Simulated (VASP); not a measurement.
# Na2CoHgF6 (Fm-3m) in VASP: single point with PBEsol

Aim: the single point of Na2CoHgF6 with PBEsol.

Everything below comes from runs of VASP 6.6.1. Logs are shortened: lines on timing, memory, paths and dates and some standing lists are left out, and cuts for length are marked.

### 1 The cell of the first run

Symmetry: Fm-3m, No. 225, cubic system. Conventional cell: a = 8.548 Å, b = 8.548 Å, c = 8.548 Å, α = 90.00°, β = 90.00°, γ = 90.00°. Na (site symmetry -43m) has 12 F at 3.05 Å and 4 Co at 3.70 Å and 4 Hg at 3.70 Å within 4.0 Å. Within 2.3 Å of Co (site symmetry m-3m) lie 6 F at 1.72 Å. Hg (site symmetry m-3m) has 6 F at 2.56 Å within 3.4 Å. F (site symmetry 4mm) has 1 Co at 1.72 Å within 2.3 Å.

### 2 Single point, PBEsol (strained)

Input file INCAR:

```
SYSTEM = Na2CoHgF6
PREC = Accurate
ENCUT = 520
EDIFF = 1E-6
ISMEAR = 0
SIGMA = 0.1
LREAL = .FALSE.
LASPH = .TRUE.
NELM = 60
ALGO = Normal
ISIF = 2
LWAVE = .FALSE.
LCHARG = .FALSE.
GGA = PS
NBANDS = 50
```

Input file KPOINTS:

```
Automatic mesh
0
G
  8 8 8
  0 0 0
```

Input file POSCAR:

```
Na2CoHgF6
1.0
    0.0000000000      4.2740705901      4.2740705901
    4.2740705901      0.0000000000      4.2740705901
    4.2740705901      4.2740705901      0.0000000000
Na Co Hg F
2 1 1 6
Direct
    0.2500000000      0.2500000000      0.2500000000
    0.7500000000      0.7500000000      0.7500000000
    0.0000000000      0.0000000000      0.0000000000
    0.5000000000      0.5000000000      0.5000000000
    0.2007156800      0.2007156800      0.7992843200
    0.2007156800      0.7992843200      0.7992843200
    0.7992843200      0.7992843200      0.2007156800
    0.2007156800      0.7992843200      0.2007156800
    0.7992843200      0.2007156800      0.7992843200
    0.7992843200      0.2007156800      0.2007156800
```

Potentials or basis: VASP PAW PBE potentials, release 64 (Na_pv, Co, Hg, F).

Launch:

```bash
cat potpaw_PBE.64/Na_pv/POTCAR potpaw_PBE.64/Co/POTCAR potpaw_PBE.64/Hg/POTCAR potpaw_PBE.64/F/POTCAR > POTCAR
mpirun -np 1 vasp_std > vasp.out
```

OUTCAR:

```text
SYSTEM = Na2CoHgF6
   PREC = Accurate
   ENCUT = 520
   EDIFF = 1E-6
   ISMEAR = 0
   LREAL = .FALSE.
   LASPH = .TRUE.
   NELM = 60
   ISIF = 2
   GGA = PS

 ion  position               nearest neighbor table
   1  0.250  0.250  0.250-
   2  0.750  0.750  0.750-
   3  0.000  0.000  0.000-   5 1.72   6 1.72   7 1.72   8 1.72   9 1.72  10 1.72
   4  0.500  0.500  0.500-   5 2.56   6 2.56   7 2.56   8 2.56   9 2.56  10 2.56
   5  0.201  0.201  0.799-   3 1.72   4 2.56
   6  0.201  0.799  0.799-   3 1.72   4 2.56
   7  0.799  0.799  0.201-   3 1.72   4 2.56
   8  0.201  0.799  0.201-   3 1.72   4 2.56
   9  0.799  0.201  0.799-   3 1.72   4 2.56
  10  0.799  0.201  0.201-   3 1.72   4 2.56

  LATTYP: Found a face centered cubic cell.
 ALAT       =     8.5481411802

  Lattice vectors:

 A1 = (   0.0000000000,   4.2740705901,   4.2740705901)
 A2 = (   4.2740705901,   0.0000000000,   4.2740705901)
 A3 = (   4.2740705901,   4.2740705901,   0.0000000000)

Analysis of symmetry for initial positions (statically):
=====================================================================
 Subroutine PRICEL returns:
 Original cell was already a primitive cell.

 Routine SETGRP: Setting up the symmetry group for a
 face centered cubic supercell.

 Subroutine GETGRP returns: Found 48 space group operations
[... 9 lines left out ...]

 Routine SETGRP: Setting up the symmetry group for a
 face centered cubic supercell.

 Subroutine GETGRP returns: Found 48 space group operations
[... 11 lines left out ...]
                                     Primitive cell

  volume of cell :     156.1547

  direct lattice vectors                    reciprocal lattice vectors
     0.000000000  4.274070590  4.274070590    -0.116984497  0.116984497  0.116984497
     4.274070590  0.000000000  4.274070590     0.116984497 -0.116984497  0.116984497
     4.274070590  4.274070590  0.000000000     0.116984497  0.116984497 -0.116984497

  length of vectors
     6.044448595  6.044448595  6.044448595     0.202623093  0.202623093  0.202623093

  position of ions in fractional coordinates (direct lattice)
     0.250000000  0.250000000  0.250000000
     0.750000000  0.750000000  0.750000000
     0.000000000  0.000000000  0.000000000
     0.500000000  0.500000000  0.500000000
     0.200715680  0.200715680  0.799284320
     0.200715680  0.799284320  0.799284320
     0.799284320  0.799284320  0.200715680
     0.200715680  0.799284320  0.200715680
     0.799284320  0.200715680  0.799284320
     0.799284320  0.200715680  0.200715680

  ion indices of the primitive-cell ions
   primitive index   ion index
                 1           1
                 2           2
                 3           3
                 4           4
                 5           5
                 6           6
                 7           7
                 8           8
                 9           9
                10          10

----------------------------------------------------------------------------------------

 KPOINTS: Automatic mesh

Automatic generation of k-mesh.
 Grid dimensions read from file:
 generate k-points for:    8    8    8

 Generating k-lattice:

  Cartesian coordinates                     Fractional coordinates (reciprocal lattice)
    -0.014623062  0.014623062  0.014623062     0.125000000  0.000000000  0.000000000
     0.014623062 -0.014623062  0.014623062     0.000000000  0.125000000  0.000000000
     0.014623062  0.014623062 -0.014623062     0.000000000  0.000000000  0.125000000

  Length of vectors
     0.025327887  0.025327887  0.025327887

  Shift w.r.t. Gamma in fractional coordinates (k-lattice)
     0.000000000  0.000000000  0.000000000

 Subroutine IBZKPT returns following result:
 ===========================================

 Found     29 irreducible k-points:

 Following reciprocal coordinates:
            Coordinates               Weight
  0.000000  0.000000  0.000000      1.000000
  0.125000  0.000000  0.000000      8.000000
  0.250000  0.000000  0.000000      8.000000
  0.375000  0.000000  0.000000      8.000000
  0.500000  0.000000  0.000000      4.000000
  0.125000  0.125000  0.000000      6.000000
[... 16 lines left out ...]
  0.500000  0.250000  0.125000     48.000000
 -0.375000  0.250000  0.125000     24.000000
 [... further k-points ...]
   k-points           NKPTS =     29   k-points in BZ     NKDIM =     29   number of bands    NBANDS=     50
   number of dos      NEDOS =    301   number of ions     NIONS =     10
   total plane-waves  NPLWV = 110592
   dimension x,y,z NGX =    48 NGY =   48 NGZ =   48
   dimension x,y,z NGXF=    96 NGYF=   96 NGZF=   96
   ions per type =               2   1   1   6
   NGX,Y,Z   is equivalent  to a cutoff of  13.20, 13.20, 13.20 a.u.
   NGXF,Y,Z  is equivalent  to a cutoff of  26.40, 26.40, 26.40 a.u.
 SYSTEM =  Na2CoHgF6
   PREC   = accura    normal or accurate (medium, high low for compatibility)
   ISTART =      0    job   : 0-new  1-cont  2-samecut
   ICHARG =      2    charge: 1-file 2-atom 10-const
   ISPIN  =      1    spin polarized calculation?
   LNONCOLLINEAR =      F non collinear calculations
   LSORBIT =      F    spin-orbit coupling
   LASPH  =      T    aspherical Exc in radial PAW
   ENCUT  =  520.0 eV  38.22 Ry    6.18 a.u.  11.24 11.24 11.24*2*pi/ulx,y,z
   NELM   =     60;   NELMIN=  2; NELMDL= -5     # of ELM steps
   EDIFF  = 0.1E-05   stopping-criterion for ELM
   LREAL  =      F    real-space projection
   EDIFFG = 0.1E-04   stopping-criterion for IOM
   NSW    =      0    number of steps for IOM
   IBRION =     -1    ionic relax: 0-MD 1-quasi-New 2-CG
   NFREE  =      0    steps in history (QN), initial steepest desc. (CG)
   ISIF   =      2    stress and relaxation
   ISYM   =      2    0-nonsym 1-usesym 2-fastsym
   POTIM  = 0.5000    time-step for ionic-motion
   TEBEG  =    0.0;   TEEND  =   0.0 temperature during run
   PSTRESS=    0.0 pullay stress
   NELECT =      77.0000    total number of electrons
   NUPDOWN=      -1.0000    fix difference up-down
   EMIN   =  10.00;   EMAX   =-10.00  energy-range for DOS
   EFERMI =   0.00;   METHOD = LEGACY
   ISMEAR =     0;   SIGMA  =   0.10  broadening in eV -4-tet -1-fermi 0-gaus
   EFERMI_NEDOS =   21; number of points for ismear=-14 and -15
   IALGO  =     38    algorithm
   IMIX   =      4    mixing-type and parameters
     AMIX     =   0.40;   BMIX     =  1.00
     AMIX_MAG =   1.60;   BMIX_MAG =  1.00
  volume/ion in A,a.u.               =      15.62       105.38
  Fermi-wavevector in a.u.,A,eV,Ry     =   1.293362  2.444100 22.759620  1.672785
  Thomas-Fermi vector in A             =   2.425012
   LORBIT       =      0    0 simple, 1 ext, 2 COOP (PROOUT), +10 PAW based schemes
   GGA     = PS    functional components
   LHFCALC =     F    Hartree Fock is set to
   AEXX    =    0.0000 exact exchange contribution
   IVDW    =     0    specifies the selected vdW correction
   LEPSILON=     F    determine dielectric tensor
   LRPA    =     F    only Hartree local field effects (RPA)
 non-spin polarized calculation
 Gauss-broadening in eV      SIGMA  =   0.10
  energy-cutoff  :      520.00
  volume of cell :      156.15
 maximum number of plane-waves:      4279
 NGX is ok and might be reduce to    48
   NGX = 23   NGY = 23   NGZ = 23

 number of electron      77.0000013 magnetization

 Free energy of the ion-electron system (eV)
  ---------------------------------------------------
  ext. energy  EPLUGINS =         0.00000000
  ---------------------------------------------------
  free energy    TOTEN  =       -40.19109583 eV

  energy without entropy =      -40.12079612  energy(sigma->0) =      -40.15594597

 E-fermi :   0.4499     XC(G=0):  -8.8123

 val. band max:        0.4370239751   @ k =   0.2500   0.0000   0.0000
 cond. band min:       0.4807709494   @ k =  -0.2500   0.2500   0.0000
 fundamental gap:      0.0437469743
 Fermi energy:         0.4498595588

 k-point     1 :       0.0000    0.0000    0.0000
  band No.  band energies     occupation
      1     -23.1362      2.00000
      2     -23.0472      2.00000
      3     -23.0472      2.00000
      4     -23.0472      2.00000
      5     -23.0444      2.00000
      6     -23.0444      2.00000
[... 42 lines left out ...]
     49       8.6116      0.00000
     50      10.1749      0.00000

 k-point     2 :       0.1250    0.0000    0.0000
  band No.  band energies     occupation
      1     -23.1412      2.00000
      2     -23.0478      2.00000
      3     -23.0473      2.00000
      4     -23.0473      2.00000
      5     -23.0447      2.00000
      6     -23.0447      2.00000
[... 42 lines left out ...]
     49       8.9944      0.00000
     50      10.1352      0.00000

 k-point     3 :       0.2500    0.0000    0.0000
  band No.  band energies     occupation
      1     -23.1512      2.00000
      2     -23.0491      2.00000
      3     -23.0476      2.00000
      4     -23.0476      2.00000
      5     -23.0454      2.00000
      6     -23.0454      2.00000
[... 42 lines left out ...]
     49       9.7415      0.00000
     50      10.2346      0.00000

 k-point     4 :       0.3750    0.0000    0.0000
  band No.  band energies     occupation
      1     -23.1587      2.00000
      2     -23.0504      2.00000
      3     -23.0479      2.00000
      4     -23.0479      2.00000
      5     -23.0462      2.00000
      6     -23.0462      2.00000
[... 999 lines left out ...]
 k-point    23 :       0.5000    0.2500    0.1250
  band No.  band energies     occupation
      1     -23.1641      2.00000
      2     -23.0530      2.00000
      3     -23.0498      2.00000
      4     -23.0475      2.00000
      5     -23.0449      2.00000
      6     -23.0440      2.00000
[... 42 lines left out ...]
     49      10.3166      0.00000
     50      10.5886      0.00000

 k-point    24 :      -0.3750    0.2500    0.1250
  band No.  band energies     occupation
      1     -23.1662      2.00000
      2     -23.0538      2.00000
      3     -23.0489      2.00000
      4     -23.0489      2.00000
      5     -23.0445      2.00000
      6     -23.0443      2.00000
[... 42 lines left out ...]
     49      10.0244      0.00000
     50      10.6161      0.00000

 [... further k-points ...]
[... 5 lines left out ...]
  --------------------------------------------------------------------------------------
  -------------------------------------------------------------------------------------
  Total        8.0267600      8.0267600      8.0267600      0.0000000      0.0000000      0.0000000
  in kB       82.3561042     82.3561042     82.3561042      0.0000000      0.0000000      0.0000000
  external PRESSURE =      82.3561042 kB  Pullay stress =       0.0000000 kB

 VOLUME and BASIS-vectors are now :
 -----------------------------------------------------------------------------
  energy-cutoff  :      520.00
  volume of cell :      156.15
      direct lattice vectors                 reciprocal lattice vectors
     0.000000000  4.274070590  4.274070590    -0.116984497  0.116984497  0.116984497
     4.274070590  0.000000000  4.274070590     0.116984497 -0.116984497  0.116984497
     4.274070590  4.274070590  0.000000000     0.116984497  0.116984497 -0.116984497

 POSITION                                       TOTAL-FORCE (eV/Angst)
 -----------------------------------------------------------------------------------
      2.13704      2.13704      2.13704         0.000000      0.000000     -0.000000
      6.41111      6.41111      6.41111        -0.000000     -0.000000     -0.000000
      0.00000      0.00000      0.00000        -0.000000      0.000000     -0.000000
      4.27407      4.27407      4.27407         0.000000     -0.000000     -0.000000
      4.27407      4.27407      1.71575         0.000000      0.000000      2.901963
      6.83240      4.27407      4.27407        -2.901963      0.000000     -0.000000
      4.27407      4.27407      6.83240         0.000000      0.000000     -2.901963
      4.27407      1.71575      4.27407         0.000000      2.901963     -0.000000
      4.27407      6.83240      4.27407         0.000000     -2.901963     -0.000000
      1.71575      4.27407      4.27407         2.901963      0.000000     -0.000000
 -----------------------------------------------------------------------------------
    total drift:                                0.000000      0.000000     -0.000000

  FREE ENERGIE OF THE ION-ELECTRON SYSTEM (eV)
  ---------------------------------------------------
  free  energy   TOTEN  =       -40.1910958287 eV

  energy  without entropy=      -40.1207961151  energy(sigma->0) =      -40.15594597
```

Run time: 3.5 min. Hardware: 1 thread of Intel Xeon Platinum 8488C (Sapphire Rapids), shared host; peak memory 0.45 GiB.

Results:

* Free energy: -40.1911 eV
* Pressure: 8.2 GPa
* Largest force: 2.902 eV/Å

Forces on the atoms (eV/Å):
```
Na   0.000  0.000  0.000
Na   0.000  0.000  0.000
Co   0.000  0.000  0.000
Hg   0.000  0.000  0.000
F    0.000  0.000  2.902
F   -2.902  0.000  0.000
F    0.000  0.000 -2.902
F    0.000  2.902  0.000
F    0.000 -2.902  0.000
F    2.902  0.000  0.000
```

Levels at points of the mesh, in eV from the Fermi level:
```tsv
k point	band 35	band 36	band 37	band 38	band 39	band 40	band 41	band 42	band 43	band 44
(0.00, 0.00, 0.00)	-2.77	-0.47	-0.14	-0.14	-0.14	2.57	2.57	4.48	6.32	6.38
(0.50, 0.00, 0.00)	-2.83	-0.19	-0.11	-0.11	0.40	2.13	2.13	3.75	5.48	6.38
(0.50, 0.50, 0.00)	-2.78	-0.80	-0.17	-0.03	-0.03	2.57	3.21	4.08	5.65	5.65
```

Caveat: the cell differs from its parent crystal (strained); the PAW data sets were made with another functional, which shifts forces and pressure a little; spin-orbit coupling is left out, which moves the levels of the heavy elements; an odd number of electrons without spin polarisation forces a metal; a magnetic or distorted state may lie lower; the run has no spin polarisation; semilocal functionals often make such compounds metallic where correlation or magnetic order opens a gap, which also shifts bond lengths. Spin polarisation is off, so any magnetic state and its effect on volume and gap are missing.
